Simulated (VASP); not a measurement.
Input of a VASP 6.6.1 run:

INCAR

```
SYSTEM = HBr
ALGO     = Normal         ! electronic algorithm
EDIFF    = 1E-6           ! SCF threshold, eV
EDIFFG   = -0.001         ! ionic threshold
ENCUT    = 600            ! plane-wave cutoff, eV
GGA      = CA             ! functional
IBRION   = 2              ! ionic algorithm
ISIF     = 3              ! what is computed and relaxed
ISMEAR   = -1             ! smearing method
LASPH    = .TRUE.         ! aspherical terms in the spheres
LCHARG   = .FALSE.        ! write CHGCAR
LREAL    = .FALSE.        ! projectors in reciprocal space
LWAVE    = .FALSE.        ! write WAVECAR
NELM     = 80             ! most SCF steps
NSW      = 80             ! ionic steps
PREC     = Accurate       ! precision mode
PSTRESS  = 250.0        
SIGMA    = 0.15           ! smearing width, eV
```

Contents of KPOINTS:

```
k-points
0
G
  16 16 16
  0 0 0
```

Contents of POSCAR:

```
HBr
1.0
    0.0000000000      2.8992219546      2.8992219546
    1.6632089327      0.0000000000      2.8992219546
    1.6632089327      2.8992219546      0.0000000000
H Br
1 1
Direct
    0.0000000000      0.0000000000      0.0000000000
    0.5000000000      0.5000000000      0.5000000000
```

Potentials or basis: VASP PAW LDA potentials, release 64 (H, Br).

Launch:

```console
$ cat potpaw_LDA.64/H/POTCAR potpaw_LDA.64/Br/POTCAR > POTCAR
$ mpirun -np 1 vasp_std > vasp.out
```

**Question.** Estimate the space group after relaxing (to 0.1 Å).

**Answer.** I4/mmm (No. 139).

**Question.** What does it give for the band gap on the k mesh?

**Answer.** Zero (bands 4 and 5 overlap by 2.92 eV).

Final structure:
```cif
data_structure
_symmetry_space_group_name_H-M 'P 1'
_symmetry_Int_Tables_number 1
_cell_length_a 3.6458
_cell_length_b 3.0688
_cell_length_c 3.0688
_cell_angle_alpha 72.885
_cell_angle_beta 53.557
_cell_angle_gamma 53.557
_cell_volume 22.13
loop_
_atom_site_label
_atom_site_type_symbol
_atom_site_fract_x
_atom_site_fract_y
_atom_site_fract_z
_atom_site_occupancy
H1 H 0.00000 0.00000 0.00000 1
Br1 Br 0.50000 0.50000 0.50000 1
```

Caveat: the cell is relaxed towards a set pressure, so the run minimises the enthalpy, not the energy. LDA usually gives volumes a few per cent too small.

Timing: the LDA cell relaxation behind this (2 atoms in its input) took 10 min of wall time on one MPI rank of Intel Xeon Platinum 8259CL (Skylake/Cascade Lake). The host was shared with other jobs.
